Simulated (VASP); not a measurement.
# Ta (P6_3/mmc) in VASP: single point with PBEsol

Aim: the single point of Ta with PBEsol.

Everything below comes from runs of VASP 6.6.1. Logs are shortened: lines on timing, memory, paths and dates and some standing lists are left out, and cuts for length are marked.

## Step 1: The cell of the first run

Symmetry: P6_3/mmc, No. 194, hexagonal system. Conventional cell: a = 3.448 Å, b = 3.448 Å, c = 5.297 Å, α = 90.00°, β = 90.00°, γ = 120.00°. Within 4.4 Å of Ta (site symmetry -6m2) lie 12 Ta at 3.31 to 3.45 Å.

This isn't the form of Ta at room conditions, which is bcc.

## Step 2: Single point, PBEsol (Au replaced by Ta, lengths x 1.150, strained)

INCAR

```
  ALGO = Normal
  EDIFF = 1E-6
  ENCUT = 500
  GGA = PS
  GGA_COMPAT = F
  ISIF = 2
  ISMEAR = 0
  LASPH = T
  LCHARG = T
  LELF = T
  LREAL = F
  LVHAR = T
  LWAVE = F
  NBANDS = 18
  NELM = 120
  PREC = Accurate
  SIGMA = 0.1
```

KPOINTS

```
k-points
0
Gamma
  6 6 4
```

POSCAR

```
Ta
1.0
    3.4480212600      0.0000000000      0.0000000000
   -1.7240106300      2.9860740040      0.0000000000
    0.0000000000      0.0000000000      5.2971106800
Ta
2
Direct
    0.3333333333      0.6666666667      0.7500000000
    0.6666666667      0.3333333333      0.2500000000
```

Potentials or basis: VASP PAW PBE potentials, release 64 (Ta_pv).

Launch:

```sh
$ cat potpaw_PBE.64/Ta_pv/POTCAR > POTCAR
$ mpirun -np 1 vasp_std > vasp.out
```

OUTCAR:

```text
EDIFF = 1E-6
   ENCUT = 500
   GGA = PS
   ISIF = 2
   ISMEAR = 0
   LASPH = T
   LREAL = F
   NELM = 120
   PREC = Accurate

 ion  position               nearest neighbor table
   1  0.333  0.667  0.750-   2 3.31   2 3.31   2 3.31   2 3.31   2 3.31   2 3.31
   2  0.667  0.333  0.250-   1 3.31   1 3.31   1 3.31   1 3.31   1 3.31   1 3.31

  LATTYP: Found a hexagonal cell.
 ALAT       =     3.4480212600
 C/A-ratio  =     1.5362755275

  Lattice vectors:

 A1 = (   3.4480212600,   0.0000000000,   0.0000000000)
 A2 = (  -1.7240106300,   2.9860740040,   0.0000000000)
 A3 = (   0.0000000000,   0.0000000000,   5.2971106800)

Analysis of symmetry for initial positions (statically):
=====================================================================
 Subroutine PRICEL returns:
 Original cell was already a primitive cell.

 Routine SETGRP: Setting up the symmetry group for a
 hexagonal supercell.

 Subroutine GETGRP returns: Found 24 space group operations
 (whereof 12 operations were pure point group operations)
 out of a pool of 24 trial point group operations.

The static configuration has the point symmetry D_3d.
 The point group associated with its full space group is D_6h.

Analysis of symmetry for dynamics (positions and initial velocities):
=====================================================================
 Subroutine PRICEL returns:
 Original cell was already a primitive cell.

 Routine SETGRP: Setting up the symmetry group for a
 hexagonal supercell.

 Subroutine GETGRP returns: Found 24 space group operations
 (whereof 12 operations were pure point group operations)
 out of a pool of 24 trial point group operations.

The dynamic configuration has the point symmetry D_3d.
 The point group associated with its full space group is D_6h.

 Subroutine INISYM returns: Found 24 space group operations
 (whereof 12 operations are pure point group operations),
 and found     1 'primitive' translations

----------------------------------------------------------------------------------------

                                     Primitive cell

  volume of cell :      54.5393

  direct lattice vectors                    reciprocal lattice vectors
     3.448021260  0.000000000  0.000000000     0.290021414  0.167443941  0.000000000
    -1.724010630  2.986074004  0.000000000     0.000000000  0.334887882  0.000000000
     0.000000000  0.000000000  5.297110680     0.000000000  0.000000000  0.188782161

  length of vectors
     3.448021260  3.448021260  5.297110680     0.334887882  0.334887882  0.188782161

  position of ions in fractional coordinates (direct lattice)
     0.333333333  0.666666667  0.750000000
     0.666666667  0.333333333  0.250000000

  ion indices of the primitive-cell ions
   primitive index   ion index
                 1           1
                 2           2

----------------------------------------------------------------------------------------

 KPOINTS: k-points

Automatic generation of k-mesh.
 Grid dimensions read from file:
 generate k-points for:    6    6    4

 Generating k-lattice:

  Cartesian coordinates                     Fractional coordinates (reciprocal lattice)
     0.048336902  0.027907324  0.000000000     0.166666667  0.000000000  0.000000000
     0.000000000  0.055814647  0.000000000     0.000000000  0.166666667  0.000000000
     0.000000000  0.000000000  0.047195540     0.000000000  0.000000000  0.250000000

  Length of vectors
     0.055814647  0.055814647  0.047195540

  Shift w.r.t. Gamma in fractional coordinates (k-lattice)
     0.000000000  0.000000000  0.000000000

 Subroutine IBZKPT returns following result:
 ===========================================

 Found     21 irreducible k-points:

 Following reciprocal coordinates:
            Coordinates               Weight
  0.000000  0.000000  0.000000      1.000000
  0.166667  0.000000  0.000000      6.000000
  0.333333  0.000000  0.000000      6.000000
  0.500000  0.000000  0.000000      3.000000
  0.166667  0.166667  0.000000      6.000000
  0.333333  0.166667  0.000000     12.000000
[... 13 lines left out ...]
  0.333333  0.166667  0.500000     12.000000
  0.333333  0.333333  0.500000      2.000000
   k-points           NKPTS =     21   k-points in BZ     NKDIM =     21   number of bands    NBANDS=     18
   number of dos      NEDOS =    301   number of ions     NIONS =      2
   total plane-waves  NPLWV =  31360
   dimension x,y,z NGX =    28 NGY =   28 NGZ =   40
   dimension x,y,z NGXF=    56 NGYF=   56 NGZF=   80
   ions per type =               2
   NGX,Y,Z   is equivalent  to a cutoff of  13.50, 13.50, 12.55 a.u.
   NGXF,Y,Z  is equivalent  to a cutoff of  27.00, 27.00, 25.11 a.u.
 SYSTEM =  unknown system
   PREC   = accura    normal or accurate (medium, high low for compatibility)
   ISTART =      0    job   : 0-new  1-cont  2-samecut
   ICHARG =      2    charge: 1-file 2-atom 10-const
   ISPIN  =      1    spin polarized calculation?
   LNONCOLLINEAR =      F non collinear calculations
   LSORBIT =      F    spin-orbit coupling
   LASPH  =      T    aspherical Exc in radial PAW
   ENCUT  =  500.0 eV  36.75 Ry    6.06 a.u.   6.29  6.29  9.66*2*pi/ulx,y,z
   NELM   =    120;   NELMIN=  2; NELMDL= -5     # of ELM steps
   EDIFF  = 0.1E-05   stopping-criterion for ELM
   LREAL  =      F    real-space projection
   EDIFFG = 0.1E-04   stopping-criterion for IOM
   NSW    =      0    number of steps for IOM
   IBRION =     -1    ionic relax: 0-MD 1-quasi-New 2-CG
   NFREE  =      0    steps in history (QN), initial steepest desc. (CG)
   ISIF   =      2    stress and relaxation
   ISYM   =      2    0-nonsym 1-usesym 2-fastsym
   POTIM  = 0.5000    time-step for ionic-motion
   TEBEG  =    0.0;   TEEND  =   0.0 temperature during run
   PSTRESS=    0.0 pullay stress
   NELECT =      22.0000    total number of electrons
   NUPDOWN=      -1.0000    fix difference up-down
   EMIN   =  10.00;   EMAX   =-10.00  energy-range for DOS
   EFERMI =   0.00;   METHOD = LEGACY
   ISMEAR =     0;   SIGMA  =   0.10  broadening in eV -4-tet -1-fermi 0-gaus
   EFERMI_NEDOS =   21; number of points for ismear=-14 and -15
   IALGO  =     38    algorithm
   IMIX   =      4    mixing-type and parameters
     AMIX     =   0.40;   BMIX     =  1.00
     AMIX_MAG =   1.60;   BMIX_MAG =  1.00
  volume/ion in A,a.u.               =      27.27       184.02
  Fermi-wavevector in a.u.,A,eV,Ry     =   1.209611  2.285834 19.907497  1.463160
  Thomas-Fermi vector in A             =   2.345184
   LORBIT       =      0    0 simple, 1 ext, 2 COOP (PROOUT), +10 PAW based schemes
   GGA     = PS    functional components
   LHFCALC =     F    Hartree Fock is set to
   AEXX    =    0.0000 exact exchange contribution
   IVDW    =     0    specifies the selected vdW correction
   LEPSILON=     F    determine dielectric tensor
   LRPA    =     F    only Hartree local field effects (RPA)
 non-spin polarized calculation
 Gauss-broadening in eV      SIGMA  =   0.10
  energy-cutoff  :      500.00
  volume of cell :       54.54
 maximum number of plane-waves:      1399
 NGX is ok and might be reduce to    28

 number of electron      21.9999996 magnetization

 Free energy of the ion-electron system (eV)
  ---------------------------------------------------
  ext. energy  EPLUGINS =         0.00000000
  ---------------------------------------------------
  free energy    TOTEN  =       -21.41553711 eV

  energy without entropy =      -21.39035755  energy(sigma->0) =      -21.40294733

 E-fermi :   2.8423     XC(G=0): -10.7379

 val. band max:        2.8377975513   @ k =   0.3333   0.0000   0.5000
 cond. band min:       2.8456451939   @ k =   0.1667   0.1667   0.0000
 fundamental gap:      0.0078476426
 Fermi energy:         2.8423319657

 k-point     1 :       0.0000    0.0000    0.0000
  band No.  band energies     occupation
      1     -32.2801      2.00000
      2     -32.1624      2.00000
      3     -32.1624      2.00000
      4     -32.1087      2.00000
      5     -32.1087      2.00000
      6     -31.9706      2.00000
[... 10 lines left out ...]
     17       5.8688      0.00000
     18       5.8688      0.00000

 k-point     2 :       0.1667    0.0000    0.0000
  band No.  band energies     occupation
      1     -32.2569      2.00000
      2     -32.2015      2.00000
      3     -32.1766      2.00000
      4     -32.1504      2.00000
      5     -32.1144      2.00000
      6     -31.9842      2.00000
[... 10 lines left out ...]
     17       6.1228      0.00000
     18       7.2899      0.00000

 k-point     3 :       0.3333    0.0000    0.0000
  band No.  band energies     occupation
      1     -32.2805      2.00000
      2     -32.2311      2.00000
      3     -32.2036      2.00000
      4     -32.2000      2.00000
      5     -32.1272      2.00000
      6     -32.0221      2.00000
[... 10 lines left out ...]
     17       6.4224      0.00000
     18       8.1317      0.00000

 k-point     4 :       0.5000    0.0000    0.0000
  band No.  band energies     occupation
      1     -32.3205      2.00000
      2     -32.2702      2.00000
      3     -32.2166      2.00000
      4     -32.1570      2.00000
      5     -32.1341      2.00000
      6     -32.0554      2.00000
[... 312 lines left out ...]
      4     -32.1716      2.00000
      5     -32.0783      2.00000
      6     -32.0783      2.00000
[... 10 lines left out ...]
     17       5.9716      0.00000
     18       5.9716      0.00000

 k-point    20 :       0.3333    0.1667    0.5000
  band No.  band energies     occupation
      1     -32.3091      2.00000
      2     -32.3091      2.00000
      3     -32.2029      2.00000
      4     -32.2029      2.00000
      5     -32.0647      2.00000
      6     -32.0647      2.00000
[... 10 lines left out ...]
     17       6.7239      0.00000
     18       6.7239      0.00000

 k-point    21 :       0.3333    0.3333    0.5000
  band No.  band energies     occupation
      1     -32.2940      2.00000
      2     -32.2940      2.00000
      3     -32.2478      2.00000
      4     -32.2478      2.00000
      5     -32.0572      2.00000
      6     -32.0572      2.00000
[... 10 lines left out ...]
     17       8.4897      0.00000
     18       8.5015      0.00000

------------------------ aborting loop because EDIFF is reached ----------------------------------------

  FORCE on cell =-STRESS in cart. coord.  units (eV):
  Direction    XX          YY          ZZ          XY          YZ          ZX
  --------------------------------------------------------------------------------------
  -------------------------------------------------------------------------------------
  Total      -12.6862922    -12.6862922    -11.6405705     -0.0000000      0.0000000      0.0000000
  in kB     -372.6797054   -372.6797055   -341.9599913     -0.0000000      0.0000000      0.0000000
  external PRESSURE =    -362.4398007 kB  Pullay stress =       0.0000000 kB

 VOLUME and BASIS-vectors are now :
 -----------------------------------------------------------------------------
  energy-cutoff  :      500.00
  volume of cell :       54.54
      direct lattice vectors                 reciprocal lattice vectors
     3.448021260  0.000000000  0.000000000     0.290021414  0.167443941  0.000000000
    -1.724010630  2.986074004  0.000000000     0.000000000  0.334887882  0.000000000
     0.000000000  0.000000000  5.297110680     0.000000000  0.000000000  0.188782161

 POSITION                                       TOTAL-FORCE (eV/Angst)
 -----------------------------------------------------------------------------------
     -0.00000      1.99072      3.97283         0.000000     -0.000000      0.000000
      1.72401      0.99536      1.32428        -0.000000      0.000000      0.000000
 -----------------------------------------------------------------------------------
    total drift:                               -0.000000      0.000000     -0.000000

  FREE ENERGIE OF THE ION-ELECTRON SYSTEM (eV)
  ---------------------------------------------------
  free  energy   TOTEN  =       -21.4155371128 eV

  energy  without entropy=      -21.3903575497  energy(sigma->0) =      -21.40294733
```

Wall time 25 s (1 thread of Intel Xeon 8481C, shared host); peak memory 0.18 GiB.

What came out:

- Free energy: -21.4155 eV
- Pressure: -36.2 GPa
- Band gap on the k mesh: zero (bands 11 and 12 overlap by 1.20 eV)

Caveat: the cell differs from its parent crystal (Au replaced by Ta, lengths x 1.150, strained); the cell stands under tension; the PAW data sets were made with another functional, which shifts forces and pressure a little; spin-orbit coupling is left out, which moves the levels of the heavy elements.
